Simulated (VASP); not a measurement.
# BaSr3Ti4O12 (P4/mmm) in VASP: a series of runs

BaSr3Ti4O12 is run at these levels: PBEsol; tasks: single point.

All numbers are computed with VASP 6.6.1; they aren't measurements. Logs are shortened: lines on timing, memory, paths and dates and some standing lists are left out, and cuts for length are marked.

## Step 1: The cell of the first run

Symmetry: P4/mmm, No. 123, tetragonal system. The conventional cell has a = 3.911 Å, b = 3.911 Å, c = 15.644 Å, α = 90.00°, β = 90.00°, γ = 90.00°. Ba (site symmetry 4/mmm) has 12 O at 2.77 to 2.82 Å and 8 Ti at 3.42 Å within 3.6 Å. Within 3.6 Å of Sr (site symmetry 4mm) lie 12 O at 2.74 to 2.77 Å and 8 Ti at 3.38 Å. Sr (site symmetry 4/mmm) has 12 O at 2.75 to 2.77 Å and 8 Ti at 3.38 Å within 3.6 Å. Within 2.6 Å of Ti (site symmetry 4mm) lie 6 O at 1.93 to 2.01 Å. Ti (site symmetry 4mm) has 6 O at 1.94 to 1.96 Å within 2.6 Å. O (site symmetry 2mm) has 2 Ti at 1.96 Å within 2.6 Å. Within 2.6 Å of O (site symmetry 2mm) lie 2 Ti at 1.96 Å. Within 2.9 Å of O (site symmetry 4/mmm) lie 2 Ti at 2.01 Å and 4 Ba at 2.77 Å and 8 O at 2.82 Å.

## Step 2: Single point, PBEsol

INCAR

```
PREC = Accurate ; ENCUT = 520
EDIFF = 1E-6 ; ISMEAR = 0
SIGMA = 0.02 ; LREAL = Auto
LASPH = True ; NELM = 100
ALGO = Normal ; ISIF = 2
LWAVE = False ; LCHARG = False
GGA = PS ; NBANDS = 96
```

KPOINTS

```
Automatic mesh
0
Gamma
  8 8 2
```

POSCAR

```
BaSr3Ti4O12
1.0
    3.9113759658      0.0000000000      0.0000000000
    0.0000000000      3.9113759658      0.0000000000
    0.0000000000      0.0000000000     15.6437278147
Ba Sr Ti O
1 3 4 12
Direct
    0.0000000000      0.0000000000      0.0000000000
    0.0000000000      0.0000000000      0.2521821664
    0.0000000000      0.0000000000      0.5000000000
    0.0000000000      0.0000000000      0.7478178336
    0.5000000000      0.5000000000      0.1283634356
    0.5000000000      0.5000000000      0.3760440759
    0.5000000000      0.5000000000      0.6239559241
    0.5000000000      0.5000000000      0.8716365644
    0.0000000000      0.5000000000      0.1299412309
    0.0000000000      0.5000000000      0.3760898000
    0.0000000000      0.5000000000      0.6239102000
    0.0000000000      0.5000000000      0.8700587691
    0.5000000000      0.5000000000      0.0000000000
    0.5000000000      0.5000000000      0.2519959383
    0.5000000000      0.5000000000      0.5000000000
    0.5000000000      0.5000000000      0.7480040617
    0.5000000000      0.0000000000      0.1299412309
    0.5000000000      0.0000000000      0.3760898000
    0.5000000000      0.0000000000      0.6239102000
    0.5000000000      0.0000000000      0.8700587691
```

Potentials or basis: VASP PAW PBE potentials, release 64 (Ba_sv, Sr_sv, Ti_sv, O).

The run is started by

```sh
cat potpaw_PBE.64/Ba_sv/POTCAR potpaw_PBE.64/Sr_sv/POTCAR potpaw_PBE.64/Ti_sv/POTCAR potpaw_PBE.64/O/POTCAR > POTCAR
mpirun -np 1 vasp_std > vasp.out
```

OUTCAR:

```text
PREC = Accurate
   ENCUT = 520
   EDIFF = 1E-6
   ISMEAR = 0
   LREAL = Auto
   LASPH = True
   NELM = 100
   ISIF = 2
   GGA = PS

 ion  position               nearest neighbor table
   1  0.000  0.000  0.000-  13 2.77  13 2.77  13 2.77  13 2.77  20 2.82   9 2.82  12 2.82  12 2.82
                             9 2.82  17 2.82  20 2.82  17 2.82   5 3.42   8 3.42   8 3.42   8 3.42
   2  0.000  0.000  0.252-   9 2.74  17 2.74   9 2.74  17 2.74  10 2.75  10 2.75  18 2.75  18 2.75
                            14 2.77  14 2.77  14 2.77  14 2.77   5 3.38   5 3.38   5 3.38   5 3.38
   3  0.000  0.000  0.500-  10 2.75  11 2.75  18 2.75  19 2.75  10 2.75  11 2.75  18 2.75  19 2.75
                            15 2.77  15 2.77  15 2.77  15 2.77   6 3.38   7 3.38   7 3.38   7 3.38
   4  0.000  0.000  0.748-  12 2.74  20 2.74  12 2.74  20 2.74  11 2.75  19 2.75  19 2.75  11 2.75
                            16 2.77  16 2.77  16 2.77  16 2.77   8 3.38   8 3.38   8 3.38   8 3.38
   5  0.500  0.500  0.128-  14 1.93   9 1.96  17 1.96  17 1.96   9 1.96  13 2.01   2 3.38   2 3.38
                             2 3.38   2 3.38   1 3.42   1 3.42   1 3.42   1 3.42
   6  0.500  0.500  0.376-  15 1.94  14 1.94  10 1.96  18 1.96  18 1.96  10 1.96   2 3.38   2 3.38
                             2 3.38   2 3.38   3 3.38   3 3.38   3 3.38   3 3.38
   7  0.500  0.500  0.624-  15 1.94  16 1.94  11 1.96  19 1.96  19 1.96  11 1.96   4 3.38   4 3.38
                             4 3.38   4 3.38   3 3.38   3 3.38   3 3.38   3 3.38
   8  0.500  0.500  0.872-  16 1.93  12 1.96  20 1.96  20 1.96  12 1.96  13 2.01   4 3.38   4 3.38
                             4 3.38   4 3.38   1 3.42   1 3.42   1 3.42   1 3.42
   9  0.000  0.500  0.130-   5 1.96   5 1.96   2 2.74   2 2.74   1 2.82   1 2.82
  10  0.000  0.500  0.376-   6 1.96   6 1.96   2 2.75   2 2.75   3 2.75   3 2.75
  11  0.000  0.500  0.624-   7 1.96   7 1.96   4 2.75   4 2.75   3 2.75   3 2.75
  12  0.000  0.500  0.870-   8 1.96   8 1.96   4 2.74   4 2.74   1 2.82   1 2.82
  13  0.500  0.500  0.000-   5 2.01   8 2.01   1 2.77   1 2.77   1 2.77   1 2.77
  14  0.500  0.500  0.252-   5 1.93   6 1.94   2 2.77   2 2.77   2 2.77   2 2.77
  15  0.500  0.500  0.500-   6 1.94   7 1.94   3 2.77   3 2.77   3 2.77   3 2.77
  16  0.500  0.500  0.748-   8 1.93   7 1.94   4 2.77   4 2.77   4 2.77   4 2.77
  17  0.500  0.000  0.130-   5 1.96   5 1.96   2 2.74   2 2.74   1 2.82   1 2.82
  18  0.500  0.000  0.376-   6 1.96   6 1.96   2 2.75   2 2.75   3 2.75   3 2.75
  19  0.500  0.000  0.624-   7 1.96   7 1.96   4 2.75   4 2.75   3 2.75   3 2.75
  20  0.500  0.000  0.870-   8 1.96   8 1.96   4 2.74   4 2.74   1 2.82   1 2.82

  LATTYP: Found a simple tetragonal cell.
 ALAT       =     3.9113759658
 C/A-ratio  =     3.9995459274

  Lattice vectors:

 A1 = (   3.9113759658,   0.0000000000,   0.0000000000)
 A2 = (   0.0000000000,   3.9113759658,   0.0000000000)
 A3 = (   0.0000000000,   0.0000000000,  15.6437278147)

Analysis of symmetry for initial positions (statically):
=====================================================================
 Subroutine PRICEL returns:
 Original cell was already a primitive cell.

 Routine SETGRP: Setting up the symmetry group for a
 simple tetragonal supercell.

 Subroutine GETGRP returns: Found 16 space group operations
 (whereof 16 operations were pure point group operations)
 out of a pool of 16 trial point group operations.

The static configuration has the point symmetry D_4h.

Analysis of symmetry for dynamics (positions and initial velocities):
=====================================================================
 Subroutine PRICEL returns:
 Original cell was already a primitive cell.

 Routine SETGRP: Setting up the symmetry group for a
 simple tetragonal supercell.

 Subroutine GETGRP returns: Found 16 space group operations
 (whereof 16 operations were pure point group operations)
 out of a pool of 16 trial point group operations.

The dynamic configuration has the point symmetry D_4h.

 Subroutine INISYM returns: Found 16 space group operations
 (whereof 16 operations are pure point group operations),
 and found     1 'primitive' translations

----------------------------------------------------------------------------------------

                                     Primitive cell

  volume of cell :     239.3312

  direct lattice vectors                    reciprocal lattice vectors
     3.911375966  0.000000000  0.000000000     0.255664505  0.000000000  0.000000000
     0.000000000  3.911375966  0.000000000     0.000000000  0.255664505  0.000000000
     0.000000000  0.000000000 15.643727815     0.000000000  0.000000000  0.063923383

  length of vectors
     3.911375966  3.911375966 15.643727815     0.255664505  0.255664505  0.063923383

  position of ions in fractional coordinates (direct lattice)
     0.000000000  0.000000000  0.000000000
     0.000000000  0.000000000  0.252182166
     0.000000000  0.000000000  0.500000000
     0.000000000  0.000000000  0.747817834
     0.500000000  0.500000000  0.128363436
     0.500000000  0.500000000  0.376044076
[... 12 lines left out ...]
     0.500000000  0.000000000  0.623910200
     0.500000000  0.000000000  0.870058769

  ion indices of the primitive-cell ions
   primitive index   ion index
                 1           1
                 2           2
                 3           3
                 4           4
                 5           5
                 6           6
[... 12 lines left out ...]
                19          19
                20          20

----------------------------------------------------------------------------------------

 KPOINTS: Automatic mesh

Automatic generation of k-mesh.
 Grid dimensions read from file:
 generate k-points for:    8    8    2

 Generating k-lattice:

  Cartesian coordinates                     Fractional coordinates (reciprocal lattice)
     0.031958063  0.000000000  0.000000000     0.125000000  0.000000000  0.000000000
     0.000000000  0.031958063  0.000000000     0.000000000  0.125000000  0.000000000
     0.000000000  0.000000000  0.031961691     0.000000000  0.000000000  0.500000000

  Length of vectors
     0.031958063  0.031958063  0.031961691

  Shift w.r.t. Gamma in fractional coordinates (k-lattice)
     0.000000000  0.000000000  0.000000000

 Subroutine IBZKPT returns following result:
 ===========================================

 Found     30 irreducible k-points:

 Following reciprocal coordinates:
            Coordinates               Weight
  0.000000  0.000000  0.000000      1.000000
  0.125000  0.000000  0.000000      4.000000
  0.250000  0.000000  0.000000      4.000000
  0.375000  0.000000  0.000000      4.000000
  0.500000  0.000000  0.000000      2.000000
  0.125000  0.125000  0.000000      4.000000
[... 16 lines left out ...]
  0.375000  0.125000  0.500000      8.000000
  0.500000  0.125000  0.500000      4.000000
 [... further k-points ...]
   k-points           NKPTS =     30   k-points in BZ     NKDIM =     30   number of bands    NBANDS=     96
   number of dos      NEDOS =    301   number of ions     NIONS =     20
   total plane-waves  NPLWV = 108000
   dimension x,y,z NGX =    30 NGY =   30 NGZ =  120
   dimension x,y,z NGXF=    60 NGYF=   60 NGZF=  240
   ions per type =               1   3   4  12
   NGX,Y,Z   is equivalent  to a cutoff of  12.75, 12.75, 12.75 a.u.
   NGXF,Y,Z  is equivalent  to a cutoff of  25.50, 25.50, 25.50 a.u.
 SYSTEM =  unknown system
   PREC   = accura    normal or accurate (medium, high low for compatibility)
   ISTART =      0    job   : 0-new  1-cont  2-samecut
   ICHARG =      2    charge: 1-file 2-atom 10-const
   ISPIN  =      1    spin polarized calculation?
   LNONCOLLINEAR =      F non collinear calculations
   LSORBIT =      F    spin-orbit coupling
   LASPH  =      T    aspherical Exc in radial PAW
   ENCUT  =  520.0 eV  38.22 Ry    6.18 a.u.   7.27  7.27 29.09*2*pi/ulx,y,z
   NELM   =    100;   NELMIN=  2; NELMDL= -5     # of ELM steps
   EDIFF  = 0.1E-05   stopping-criterion for ELM
   LREAL  =      T    real-space projection
   EDIFFG = 0.1E-04   stopping-criterion for IOM
   NSW    =      0    number of steps for IOM
   IBRION =     -1    ionic relax: 0-MD 1-quasi-New 2-CG
   NFREE  =      0    steps in history (QN), initial steepest desc. (CG)
   ISIF   =      2    stress and relaxation
   ISYM   =      2    0-nonsym 1-usesym 2-fastsym
   POTIM  = 0.5000    time-step for ionic-motion
   TEBEG  =    0.0;   TEEND  =   0.0 temperature during run
   PSTRESS=    0.0 pullay stress
   NELECT =     160.0000    total number of electrons
   NUPDOWN=      -1.0000    fix difference up-down
   EMIN   =  10.00;   EMAX   =-10.00  energy-range for DOS
   EFERMI =   0.00;   METHOD = LEGACY
   ISMEAR =     0;   SIGMA  =   0.02  broadening in eV -4-tet -1-fermi 0-gaus
   EFERMI_NEDOS =   21; number of points for ismear=-14 and -15
   IALGO  =     38    algorithm
   IMIX   =      4    mixing-type and parameters
     AMIX     =   0.40;   BMIX     =  1.00
     AMIX_MAG =   1.60;   BMIX_MAG =  1.00
  volume/ion in A,a.u.               =      11.97        80.75
  Fermi-wavevector in a.u.,A,eV,Ry     =   1.431468  2.705083 27.879714  2.049101
  Thomas-Fermi vector in A             =   2.551201
   LORBIT       =      0    0 simple, 1 ext, 2 COOP (PROOUT), +10 PAW based schemes
   GGA     = PS    functional components
   LHFCALC =     F    Hartree Fock is set to
   AEXX    =    0.0000 exact exchange contribution
   IVDW    =     0    specifies the selected vdW correction
   LEPSILON=     F    determine dielectric tensor
   LRPA    =     F    only Hartree local field effects (RPA)
 non-spin polarized calculation
 Gauss-broadening in eV      SIGMA  =   0.02
  energy-cutoff  :      520.00
  volume of cell :      239.33
 maximum number of plane-waves:      6498
 NGX is ok and might be reduce to    30

 number of electron     160.0000013 magnetization

 Free energy of the ion-electron system (eV)
  ---------------------------------------------------
  ext. energy  EPLUGINS =         0.00000000
  ---------------------------------------------------
  free energy    TOTEN  =      -168.00987017 eV

  energy without entropy =     -168.00987017  energy(sigma->0) =     -168.00987017

 E-fermi :   4.1896     XC(G=0): -11.6092

 val. band max:        4.0585517938   @ k =   0.5000   0.5000   0.0000
 cond. band min:       5.8482846822   @ k =   0.0000   0.0000   0.0000
 fundamental gap:      1.7897328884
 Fermi energy:         4.1895729287

 k-point     1 :       0.0000    0.0000    0.0000
  band No.  band energies     occupation
      1     -52.1562      2.00000
      2     -52.1557      2.00000
      3     -52.1081      2.00000
      4     -52.1073      2.00000
      5     -28.6465      2.00000
      6     -28.6040      2.00000
[... 84 lines left out ...]
     91       7.8433      0.00000
     92       7.8433      0.00000

 k-point     2 :       0.1250    0.0000    0.0000
  band No.  band energies     occupation
      1     -52.1560      2.00000
      2     -52.1555      2.00000
      3     -52.1079      2.00000
      4     -52.1070      2.00000
      5     -28.6383      2.00000
      6     -28.6008      2.00000
[... 2079 lines left out ...]
     91       7.9958      0.00000
     92       8.0918      0.00000

 k-point    24 :       0.5000    0.1250    0.5000
  band No.  band energies     occupation
      1     -52.1545      2.00000
      2     -52.1540      2.00000
      3     -52.1064      2.00000
      4     -52.1055      2.00000
      5     -28.6312      2.00000
      6     -28.6176      2.00000
[... 84 lines left out ...]
     91       8.1509      0.00000
     92       8.2378      0.00000

 [... further k-points ...]

 [bands above 92 left out]

------------------------ aborting loop because EDIFF is reached ----------------------------------------

  FORCE on cell =-STRESS in cart. coord.  units (eV):
  Direction    XX          YY          ZZ          XY          YZ          ZX
  --------------------------------------------------------------------------------------
  -------------------------------------------------------------------------------------
  Total        1.4898042      1.4898042      1.4892146      0.0000000      0.0000000      0.0000000
  in kB        9.9733351      9.9733351      9.9693880      0.0000000      0.0000000      0.0000000
  external PRESSURE =       9.9720194 kB  Pullay stress =       0.0000000 kB

 VOLUME and BASIS-vectors are now :
 -----------------------------------------------------------------------------
  energy-cutoff  :      520.00
  volume of cell :      239.33
      direct lattice vectors                 reciprocal lattice vectors
     3.911375966  0.000000000  0.000000000     0.255664505  0.000000000  0.000000000
     0.000000000  3.911375966  0.000000000     0.000000000  0.255664505  0.000000000
     0.000000000  0.000000000 15.643727815     0.000000000  0.000000000  0.063923383

 POSITION                                       TOTAL-FORCE (eV/Angst)
 -----------------------------------------------------------------------------------
      0.00000      0.00000      0.00000        -0.000000     -0.000000     -0.000000
      0.00000      0.00000      3.94507         0.000000     -0.000000      0.004373
      0.00000      0.00000      7.82186        -0.000000     -0.000000     -0.000000
      0.00000      0.00000     11.69866        -0.000000     -0.000000     -0.004373
      1.95569      1.95569      2.00808        -0.000000      0.000000      0.014255
      1.95569      1.95569      5.88273        -0.000000      0.000000     -0.019888
[... 12 lines left out ...]
      1.95569      0.00000      9.76028        -0.000000     -0.000000     -0.002697
      1.95569      0.00000     13.61096        -0.000000     -0.000000     -0.046000
 -----------------------------------------------------------------------------------
    total drift:                                0.000000      0.000000      0.000000

  FREE ENERGIE OF THE ION-ELECTRON SYSTEM (eV)
  ---------------------------------------------------
  free  energy   TOTEN  =      -168.0098701742 eV

  energy  without entropy=     -168.0098701742  energy(sigma->0) =     -168.00987017
```

Run time: 21 min. Hardware: 1 thread of Intel Xeon Platinum 8488C (Sapphire Rapids), shared host; peak memory 0.58 GiB.

Results:

```yaml
Free_energy: -168.0099 eV
Pressure: 1.0 GPa
Largest_force: 0.046 eV/Å
Band_gap_on_the_k_mesh: 1.79 eV (least direct gap 2.07 eV)
```

Forces in eV/Å, atoms in the order of the input:
```
Ba   0.000  0.000  0.000
Sr   0.000  0.000  0.004
Sr   0.000  0.000  0.000
Sr   0.000  0.000 -0.004
Ti   0.000  0.000  0.014
Ti   0.000  0.000 -0.020
Ti   0.000  0.000  0.020
Ti   0.000  0.000 -0.014
O    0.000  0.000  0.046
O    0.000  0.000  0.003
O    0.000  0.000 -0.003
O    0.000  0.000 -0.046
O    0.000  0.000  0.000
O    0.000  0.000  0.008
O    0.000  0.000  0.000
O    0.000  0.000 -0.008
O    0.000  0.000  0.046
O    0.000  0.000  0.003
O    0.000  0.000 -0.003
O    0.000  0.000 -0.046
```

Caveat: the PAW data sets were made with another functional, which shifts forces and pressure a little; spin-orbit coupling is left out, which moves the levels of the heavy elements. A k mesh can miss the band edges.

(Part 1 of 2 ends here.)
